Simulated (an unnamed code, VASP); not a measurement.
Na: VASP beside the unnamed code

```xyz
2
Lattice="3.8241 0.0000 0.0000 -1.9121 3.3118 0.0000 0.0000 0.0000 6.2451" Properties=species:S:1:pos:R:3 pbc="T T T"
Na    0.0000    2.2078    1.5613
Na    1.9121    1.1039    4.6838
```

Alike in both runs: task single point; functional RPBE; k mesh 11 × 11 × 6; occupations fermi-dirac, width 0.1 eV; no spin polarisation.

```csv
,VASP,unnamed code
version,VASP 6.6.1,unnamed code
potentials or method,"VASP PAW PBE potentials, release 64 (Na_pv)","plane waves (420 eV) with PAW, scalar-relativistic"
plane-wave cutoff (eV),520,420
valence electrons in the cell,14,18
```

```tsv
	VASP	unnamed code	unnamed code less VASP
pressure (GPa)	0.0	0.0	+0.01
traceless stress, the component that is largest in VASP (GPa)	0.09	0.09	-0.001
```

VASP's potentials were made for PBE, not for RPBE. VASP's potentials hold 14 valence electrons a cell and the unnamed code's 18, so a difference there can come from the potentials and not from the codes.

How long it took:

|  | VASP | unnamed code |
| --- | --- | --- |
| wall time | not given | 1.2 s |
| run on | 1 core | 2 threads |
| processor | Intel Xeon 6975P-C (Granite Rapids) | Arm Neoverse V2 |
| launch command | `mpirun -np 1 vasp_std > vasp.out` | not recorded |

Each run was timed once on a host shared with other jobs, which can slow it. A time includes anything else that the run computed. The unnamed code was a development build. These times show the scale of the cost.
